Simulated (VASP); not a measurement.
# SiN2F5 (P1) in VASP: single point with r2SCAN

Aim: the single point of SiN2F5 with r2SCAN.

All numbers are computed with VASP 6.6.1; they aren't measurements. Logs are shortened: lines on timing, memory, paths and dates and some standing lists are left out, and cuts for length are marked.

### 1 The cell of the first run

The typed cell holds 8 atoms: a = 5.815 Å, b = 6.001 Å, c = 4.734 Å, α = 90.49°, β = 91.52°, γ = 58.92°.

### 2 Single point, r2SCAN, collinear spin

The input, POSCAR:

```
SiN2F5
1.0
    2.8124810000      5.0894940000     -0.0766980000
   -2.9997150000      5.1975940000     -0.0249760000
   -0.0428870000     -0.0486750000      4.7332050000
N Si F
2 1 5
Direct
    0.3192340000      0.3374420000      0.3066490000
    0.6488930000      0.6827510000      0.6207380000
    0.0113420000      0.9992080000      0.9778930000
    0.1830680000      0.7397280000      0.7763130000
    0.7107000000      0.1490560000      0.7693370000
    0.8432380000      0.3172140000      0.2209870000
    0.2619510000      0.8930120000      0.1983640000
    0.8321210000      0.8690700000      0.2086200000
```

The input, INCAR.step1:

```
ALGO = Normal
EDIFF = 1E-4
ENCUT = 520
GGA = PE
ISMEAR = -1
ISPIN = 2
LASPH = True
LCHARG = False
LREAL = False
LWAVE = True
MAGMOM = -2.63 2.52 0 -0.02 0.1 0.47 0.06 0.46
NBANDS = 38
NELECT = 48.0
NELM = 150
PREC = Accurate
SIGMA = 0.1
```

The input, INCAR.step2:

```
ALGO = Normal
EDIFF = 1E-6
ENCUT = 520
ISIF = 2
ISMEAR = -1
ISPIN = 2
ISTART = 1
LASPH = True
LCHARG = False
LMIXTAU = True
LORBIT = 11
LREAL = False
LWAVE = False
MAGMOM = -2.63 2.52 0 -0.02 0.1 0.47 0.06 0.46
METAGGA = R2SCAN
NBANDS = 38
NELECT = 48.0
NELM = 150
PREC = Accurate
SIGMA = 0.1
```

The input, KPOINTS:

```
Automatic mesh
0
Gamma
  4 4 4
  0.5 0.5 0.5
```

Potentials or basis: VASP PAW PBE potentials, release 64 (N, Si, F).

Started as:

```sh
$ cat potpaw_PBE.64/N/POTCAR potpaw_PBE.64/Si/POTCAR potpaw_PBE.64/F/POTCAR > POTCAR
$ cp INCAR.step1 INCAR
$ mpirun -np 1 vasp_std > vasp.out
$ cp INCAR.step2 INCAR
$ mpirun -np 1 vasp_std > vasp.out
```

OUTCAR:

```text
EDIFF = 1E-6
   ENCUT = 520
   ISIF = 2
   ISMEAR = -1
   ISPIN = 2
   ISTART = 1
   LASPH = True
   LORBIT = 11
   LREAL = False
   METAGGA = R2SCAN
   NELECT = 48.0
   NELM = 150
   PREC = Accurate

 ion  position               nearest neighbor table
   1  0.319  0.337  0.307-
   2  0.649  0.683  0.621-
   3  0.011  0.999  0.978-   7 1.61   4 1.66   5 1.77   8 1.95   6 2.00
   4  0.183  0.740  0.776-   3 1.66
   5  0.711  0.149  0.769-   3 1.77
   6  0.843  0.317  0.221-   3 2.00
   7  0.262  0.893  0.198-   3 1.61
   8  0.832  0.869  0.209-   3 1.95

  LATTYP: Found a triclinic cell.
 ALAT       =     5.8154003417
 B/A-ratio  =     0.9996614037
 C/A-ratio  =     0.8139851563
 COS(alpha) =     0.0177630443
 COS(beta)  =     0.0265684236
 COS(gamma) =     0.4673671854

  Lattice vectors:

 A1 = (   2.8124810000,   5.0894940000,  -0.0766980000)
 A2 = (   5.8121960000,  -0.1081000000,  -0.0517220000)
 A3 = (   0.0428870000,   0.0486750000,  -4.7332050000)

Analysis of symmetry for initial positions (statically):
=====================================================================
 Subroutine PRICEL returns:
 Original cell was already a primitive cell.

 Routine SETGRP: Setting up the symmetry group for a
 triclinic supercell.

 Subroutine GETGRP returns: Found  1 space group operations
 (whereof  1 operations were pure point group operations)
 out of a pool of  2 trial point group operations.

The static configuration has the point symmetry C_1 .

Analysis of symmetry for dynamics (positions and initial velocities):
=====================================================================
 Subroutine PRICEL returns:
 Original cell was already a primitive cell.

 Routine SETGRP: Setting up the symmetry group for a
 triclinic supercell.

 Subroutine GETGRP returns: Found  1 space group operations
 (whereof  1 operations were pure point group operations)
 out of a pool of  2 trial point group operations.

The dynamic configuration has the point symmetry C_1 .

Analysis of structural, dynamic, and magnetic symmetry:
=====================================================================
 Subroutine PRICEL returns:
 Original cell was already a primitive cell.

 Routine SETGRP: Setting up the symmetry group for a
 triclinic supercell.

 Subroutine GETGRP returns: Found  1 space group operations
 (whereof  1 operations were pure point group operations)
 out of a pool of  2 trial point group operations.

The overall configuration has the point symmetry C_1 .

 Subroutine INISYM returns: Found  1 space group operations
 (whereof  1 operations are pure point group operations),
 and found     1 'primitive' translations

----------------------------------------------------------------------------------------

                                     Primitive cell

  volume of cell :     141.4264

  direct lattice vectors                    reciprocal lattice vectors
     2.812481000  5.089494000 -0.076698000     0.173942562  0.100400928  0.002608569
    -2.999715000  5.197594000 -0.024976000    -0.170306909  0.094103818 -0.000575392
    -0.042887000 -0.048675000  4.733205000     0.001919938  0.002123484  0.211312567

  length of vectors
     5.815400342  6.001157994  4.733649556     0.200856082  0.194577242  0.211331958

  position of ions in fractional coordinates (direct lattice)
     0.319234000  0.337442000  0.306649000
     0.648893000  0.682751000  0.620738000
     0.011342000  0.999208000  0.977893000
     0.183068000  0.739728000  0.776313000
     0.710700000  0.149056000  0.769337000
     0.843238000  0.317214000  0.220987000
     0.261951000  0.893012000  0.198364000
[... 43 lines left out ...]
 -0.375000  0.125000  0.125000      2.000000
 -0.125000  0.125000  0.125000      2.000000
  0.125000  0.375000  0.125000      2.000000
  0.375000  0.375000  0.125000      2.000000
[... 16 lines left out ...]
 -0.375000  0.375000  0.375000      2.000000
 -0.125000  0.375000  0.375000      2.000000
 [... further k-points ...]
   k-points           NKPTS =     32   k-points in BZ     NKDIM =     32   number of bands    NBANDS=     38
   number of dos      NEDOS =    301   number of ions     NIONS =      8
   total plane-waves  NPLWV =  82944
   dimension x,y,z NGX =    48 NGY =   48 NGZ =   36
   dimension x,y,z NGXF=    96 NGYF=   96 NGZF=   72
   ions per type =               2   1   5
   NGX,Y,Z   is equivalent  to a cutoff of  13.72, 13.30, 12.64 a.u.
   NGXF,Y,Z  is equivalent  to a cutoff of  27.44, 26.59, 25.29 a.u.
 SYSTEM =  unknown system
   PREC   = accura    normal or accurate (medium, high low for compatibility)
   ISTART =      1    job   : 0-new  1-cont  2-samecut
   ICHARG =      0    charge: 1-file 2-atom 10-const
   ISPIN  =      2    spin polarized calculation?
   LNONCOLLINEAR =      F non collinear calculations
   LSORBIT =      F    spin-orbit coupling
   LASPH  =      T    aspherical Exc in radial PAW
   ENCUT  =  520.0 eV  38.22 Ry    6.18 a.u.  10.81 11.16  8.80*2*pi/ulx,y,z
   NELM   =    150;   NELMIN=  2; NELMDL=  0     # of ELM steps
   EDIFF  = 0.1E-05   stopping-criterion for ELM
   LREAL  =      F    real-space projection
   EDIFFG = 0.1E-04   stopping-criterion for IOM
   NSW    =      0    number of steps for IOM
   IBRION =     -1    ionic relax: 0-MD 1-quasi-New 2-CG
   NFREE  =      0    steps in history (QN), initial steepest desc. (CG)
   ISIF   =      2    stress and relaxation
   ISYM   =      2    0-nonsym 1-usesym 2-fastsym
   POTIM  = 0.5000    time-step for ionic-motion
   TEBEG  =    0.0;   TEEND  =   0.0 temperature during run
   PSTRESS=    0.0 pullay stress
   NELECT =      48.0000    total number of electrons
   NUPDOWN=      -1.0000    fix difference up-down
   EMIN   =  10.00;   EMAX   =-10.00  energy-range for DOS
   EFERMI =   0.00;   METHOD = LEGACY
   ISMEAR =    -1;   SIGMA  =   0.10  broadening in eV -4-tet -1-fermi 0-gaus
   EFERMI_NEDOS =   21; number of points for ismear=-14 and -15
   IALGO  =     38    algorithm
   IMIX   =      4    mixing-type and parameters
     AMIX     =   0.40;   BMIX     =  1.00
     AMIX_MAG =   1.60;   BMIX_MAG =  1.00
  volume/ion in A,a.u.               =      17.68       119.30
  Fermi-wavevector in a.u.,A,eV,Ry     =   1.141945  2.157963 17.742515  1.304038
  Thomas-Fermi vector in A             =   2.278644
   LORBIT       =     11    0 simple, 1 ext, 2 COOP (PROOUT), +10 PAW based schemes
   METAGGA = R2SCAN    functional components
   LHFCALC =     F    Hartree Fock is set to
   AEXX    =    0.0000 exact exchange contribution
   IVDW    =     0    specifies the selected vdW correction
   LEPSILON=     F    determine dielectric tensor
   LRPA    =     F    only Hartree local field effects (RPA)
 spin polarized calculation
  energy-cutoff  :      520.00
  volume of cell :      141.43
 maximum number of plane-waves:      3817
 NGX is ok and might be reduce to    48
   NGX = 21   NGY = 23   NGZ = 17

 number of electron      47.9999985 magnetization       0.9209430

 Free energy of the ion-electron system (eV)
  ---------------------------------------------------
  ext. energy  EPLUGINS =         0.00000000
  ---------------------------------------------------
  free energy    TOTEN  =       -41.99521863 eV

  energy without entropy =      -41.80749965  energy(sigma->0) =      -41.90135914

 E-fermi :  -4.6977     XC(G=0):  -7.6546

 val. band max:       -4.6984046300   @ k =  -0.1250  -0.3750   0.3750
 cond. band min:      -4.6962438659   @ k =   0.3750   0.3750   0.3750
 fundamental gap:      0.0021607641
 Fermi energy:        -4.6976990340

 spin component 1

 k-point     1 :       0.1250    0.1250    0.1250
  band No.  band energies     occupation
      1     -27.8291      1.00000
      2     -26.9688      1.00000
      3     -26.8997      1.00000
      4     -26.7292      1.00000
      5     -26.3728      1.00000
      6     -17.9667      1.00000
[... 925 lines left out ...]
     35      10.4570      0.00000
     36      11.0857      0.00000

 [... further k-points ...]

 spin component 2

 k-point     1 :       0.1250    0.1250    0.1250
  band No.  band energies     occupation
      1     -27.6850      1.00000
      2     -26.8030      1.00000
      3     -26.4026      1.00000
      4     -25.7868      1.00000
      5     -25.7354      1.00000
      6     -17.9068      1.00000
[... 925 lines left out ...]
     35      10.4272      0.00000
     36      11.0900      0.00000

 [... further k-points ...]

 [bands above 36 left out]

------------------------ aborting loop because EDIFF is reached ----------------------------------------

  FORCE on cell =-STRESS in cart. coord.  units (eV):
  Direction    XX          YY          ZZ          XY          YZ          ZX
  --------------------------------------------------------------------------------------
  -------------------------------------------------------------------------------------
  Total      -15.7898207    -12.1242780    -11.9594460     -1.2666277     -0.7465610      0.3855614
  in kB     -178.8782088   -137.3523594   -135.4850264    -14.3492511     -8.4575684      4.3679107
  external PRESSURE =    -150.5718649 kB  Pullay stress =       0.0000000 kB

 VOLUME and BASIS-vectors are now :
 -----------------------------------------------------------------------------
  energy-cutoff  :      520.00
  volume of cell :      141.43
      direct lattice vectors                 reciprocal lattice vectors
     2.812481000  5.089494000 -0.076698000     0.173942562  0.100400928  0.002608569
    -2.999715000  5.197594000 -0.024976000    -0.170306909  0.094103818 -0.000575392
    -0.042887000 -0.048675000  4.733205000     0.001919938  0.002123484  0.211312567

 POSITION                                       TOTAL-FORCE (eV/Angst)
 -----------------------------------------------------------------------------------
     -0.12754      3.36370      1.41852        -0.045959     -0.011883     -0.053721
     -0.24968      6.82099      2.87126        -0.141674     -0.081792      0.064969
     -3.00738      5.20360      4.60274        -1.486634     -4.542675      1.585821
     -1.73739      4.73874      3.64193        -1.597094      0.749547      0.115614
      1.51871      4.35439      3.58320         2.350065      2.177286      1.829764
      1.41056      5.92965      0.97338         1.730271     -0.588040     -1.879756
     -1.95056      5.96506      0.89650        -0.966912      0.598193     -0.433692
     -0.27558      8.74199      0.90191         0.157938      1.699363     -1.228999
 -----------------------------------------------------------------------------------
    total drift:                                0.000663     -0.000092      0.000064

  FREE ENERGIE OF THE ION-ELECTRON SYSTEM (eV)
  ---------------------------------------------------
  free  energy   TOTEN  =       -41.9952186255 eV

  energy  without entropy=      -41.8074996505  energy(sigma->0) =      -41.90135914

 total charge

# of ion       s       p       d       tot
------------------------------------------
    1        1.394   1.761   0.000   3.155
    2        1.398   1.746   0.000   3.144
    3        0.562   0.705   0.000   1.267
    4        1.751   4.343   0.000   6.094
    5        1.751   4.279   0.000   6.030
    6        1.755   4.160   0.000   5.915
    7        1.753   4.372   0.000   6.125
    8        1.754   4.173   0.000   5.927
--------------------------------------------------
tot         12.117  25.539   0.000  37.656

 magnetization (x)

# of ion       s       p       d       tot
------------------------------------------
    1       -0.041  -1.747   0.000  -1.788
    2        0.041   1.721   0.000   1.762
    3       -0.004  -0.007   0.000  -0.011
    4       -0.000  -0.020   0.000  -0.021
    5        0.000   0.093   0.000   0.093
    6        0.003   0.401   0.000   0.404
    7        0.001   0.054   0.000   0.055
    8        0.003   0.396   0.000   0.399
--------------------------------------------------
tot          0.002   0.891   0.000   0.893
```

Run time: 19 min. Hardware: 1 thread of Intel Xeon 6975P-C (Granite Rapids), shared host; peak memory 0.54 GiB.

What came out:

- Free energy: -41.9952 eV
- Largest force: 5.036 eV/Å
- Net moment: 0.92 μB per cell
- Site moments: N -1.79, +1.76; Si -0.01; F -0.02, +0.09, +0.40, +0.06 (each value once) μB
- Valence electrons inside the program's atomic spheres: N 3.15, 3.14; Si 1.27; F 6.09, 6.03, 5.92, 6.12, 5.93

Forces in eV/Å, atoms in the order of the input:
```
N   -0.046 -0.012 -0.054
N   -0.142 -0.082  0.065
Si  -1.487 -4.543  1.586
F   -1.597  0.750  0.116
F    2.350  2.177  1.830
F    1.730 -0.588 -1.880
F   -0.967  0.598 -0.434
F    0.158  1.699 -1.229
```

Levels at points of the mesh, in eV from the Fermi level:
Spin up:
```csv
k point,band 22,band 23,band 24,band 25,band 26,band 27
"(0.12, 0.12, 0.12)",-0.77,-0.67,-0.50,0.08,4.42,4.91
```
Spin down:
```
           k point  band 19  band 20  band 21  band 22  band 23  band 24  band 25  band 26  band 27  band 28
(0.12, 0.12, 0.12)    -0.88    -0.79    -0.65    -0.48    -0.30     0.11     0.38     4.04     4.89     4.95
```

Caveat: the cell carries a net charge on a neutralising background, which shifts energy and pressure; the cell is charged against a uniform background, so pressure and absolute levels hang on convention; the PAW data sets were made with another functional, which shifts forces and pressure a little.
